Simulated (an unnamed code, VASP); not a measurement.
Two plane-wave programs on Ca

```xyz
2
Lattice="-3.4142 3.4142 1.8447 3.4142 -3.4142 1.8447 3.4142 3.4142 -1.8447" Properties=species:S:1:pos:R:3 pbc="T T T"
Ca    0.0000    0.0000    1.8447
Ca    3.4142    0.0000    0.9224
```

Alike in both runs: functional PBE; k mesh 18 × 18 × 18; occupations gaussian, width 0.1 eV; no spin polarisation.

The unnamed code relaxed the structure, and its values are those at the end. VASP's run is a single point on that final structure, the one shown.

```csv
,VASP,unnamed code
version,VASP 6.6.1,unnamed code
potentials or method,"VASP PAW PBE potentials, release 64 (Ca_sv)","scalar-relativistic, plane waves, PAW"
plane-wave cutoff (eV),520,420
valence electrons in the cell,20,20
```

|  | VASP | unnamed code | unnamed code less VASP |
| --- | --- | --- | --- |
| gap on the k mesh at the Fermi level (eV) | none | none | - |
| pressure (GPa) | 0.0 | 0.0 | -0.01 |

A gap of «none» marks a metal or a gap that the smearing closes. With one functional, cell and mesh, what is left measures potentials, basis and numerics.
